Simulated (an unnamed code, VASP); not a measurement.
One calculation of HfN, two programs

```
Hf N
1.0
     3.12726    0.00000    0.00000
    -1.56363    2.70829    0.00000
     0.00000    0.00000    5.39083
Hf N
2 2
Direct
  0.66667 0.33333 0.75000
  0.33333 0.66667 0.25000
  0.00000 0.00000 0.00000
  0.00000 0.00000 0.50000
```

Alike in both runs: functional PBEsol; k mesh 18 × 18 × 8; occupations gaussian, width 0.1 eV; no spin polarisation.

The unnamed code relaxed the structure, and its values are those at the end. VASP's run is a single point on that final structure, the one shown.

```csv
,VASP,unnamed code
version,VASP 6.6.1,unnamed code
potentials or method,"VASP PAW PBE potentials, release 64 (Hf_pv, N), cutoff 520 eV","scalar-relativistic, plane waves, PAW"
valence electrons in the cell,30,62
```

|  | VASP | unnamed code | unnamed code less VASP |
| --- | --- | --- | --- |
| gap on the k mesh at the Fermi level (eV) | none | none | - |
| pressure (GPa) | -2.0 | 0.1 | +2.06 |

VASP's potentials were made for PBE, not for PBEsol. A gap of «none» marks a metal or a gap that the smearing closes. VASP's potentials hold 30 valence electrons a cell and the unnamed code's 62, so a difference there can come from the potentials and not from the codes.

Spin-orbit coupling is off throughout.

How long it took:

- unnamed code: 72 s of wall time on 1 thread of an Intel Xeon at 2.7 GHz, started by `dft run input.yaml --threads 1 --pin off --max-ram 2560MiB --backend cpu --events-out ev --progress --plain --runs-dir out`.

Each run was timed once on a host shared with other jobs, which can slow it. The unnamed code's time covers its whole relaxation, of 4 steps. The unnamed code was a development build. These times show the scale of the cost.
